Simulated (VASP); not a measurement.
BP, 2 atoms in the cell. Symmetry: F-43m, No. 216, cubic system. Conventional cell: a = 4.520 Å, b = 4.520 Å, c = 4.520 Å, α = 90.00°, β = 90.00°, γ = 90.00°. Within 2.6 Å of B (site symmetry -43m) lie 4 P at 1.96 Å. P (site symmetry -43m) has 4 B at 1.96 Å within 2.6 Å.  This cell differs from its parent crystal: engineering shear strain xz +0.0000, normal strain along z +0.0000.

- Program: VASP 6.6.1
- Task: relaxation of the atoms
- Functional: PBEsol
- Potentials or basis: VASP PAW PBE potentials, release 64 (B, P)
- Cutoff: 450 eV
- k mesh: 10 × 10 × 10
- Occupations: gaussian, width 0.05 eV
- Spin: no spin polarisation
- Dipole correction: no
- Further INCAR settings: ALGO = Normal; EDIFF = 1e-07; IBRION = 2; EDIFFG = -0.01; NSW = 50

Potentials or basis: VASP PAW PBE potentials, release 64 (B, P).

Run with:

```console
$ cat potpaw_PBE.64/B/POTCAR potpaw_PBE.64/P/POTCAR > POTCAR
$ mpirun -np 1 vasp_std > vasp.out
```

Hardware: 1 thread of Intel Xeon 8259CL (shared host).

Q: Estimate the wall time of this run.

A: Run time: 12 s on 1 thread of Intel Xeon 8259CL, with other jobs on the host, peak memory 0.13 GiB. Counts: scf iterations 13, k points 47, ion steps 1.
